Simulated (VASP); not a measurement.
Wanted: the native input for a VASP 6.6.1 run.

```yaml
Task: single point
Functional: PBEsol
Potentials_or_basis: VASP PAW PBE potentials, release 64 (In_d, Sb)
Cutoff: 500 eV
k_mesh: 12 × 12 × 12
Occupations: gaussian, width 0.15 eV
Spin: no spin polarisation
Dipole_correction: no
Further_INCAR_settings: ALGO = Normal; EDIFF = 1e-06; NBANDS = 16
```

The structure of InSb lies in POSCAR:

```
InSb
1.0
    0.0000000000      3.2330727344      3.2330727344
    3.2330727344      0.0000000000      3.2330727344
    3.2330727344      3.2330727344      0.0000000000
In Sb
1 1
Direct
   -0.0239254129      0.0239254129     -0.0239254129
    0.7725613342      0.7274386658      0.7725613342
```

These files were run (other wordings do the same):

INCAR

```
SYSTEM = InSb
ALGO     = Normal         ! electronic algorithm
EDIFF    = 1E-6           ! SCF threshold, eV
ENCUT    = 500            ! plane-wave cutoff, eV
GGA      = PS             ! functional
GGA_COMPAT= .FALSE.      
ISIF     = 2              ! what is computed and relaxed
ISMEAR   = 0              ! smearing method
LASPH    = .TRUE.         ! aspherical terms in the spheres
LCHARG   = .FALSE.        ! write CHGCAR
LREAL    = .FALSE.        ! projectors in reciprocal space
LWAVE    = .FALSE.        ! write WAVECAR
NBANDS   = 16             ! bands
NELM     = 120            ! most SCF steps
PREC     = Accurate       ! precision mode
SIGMA    = 0.15           ! smearing width, eV
```

KPOINTS

```
k-points
0
G
  12 12 12
  0 0 0
```

Potentials or basis: VASP PAW PBE potentials, release 64 (In_d, Sb).

Run with:

```console
$ cat potpaw_PBE.64/In_d/POTCAR potpaw_PBE.64/Sb/POTCAR > POTCAR
$ mpirun -np 1 vasp_std > vasp.out
```

It gave:

```json
{
 "Pressure": "2.6 GPa",
 "Largest force": "1.988 eV/Å",
 "Band gap on the k mesh": "zero (band 9 reaches 5.41 eV, above the bottom of band 10 at 5.20 eV)"
}
```

Caveat: the PAW data sets were made with another functional, which shifts forces and pressure a little; spin-orbit coupling is left out, which moves the levels of the heavy elements.

Run time: 3.4 min on 1 thread of Intel Xeon 6975P-C, on a shared host, peak memory 0.44 GiB.
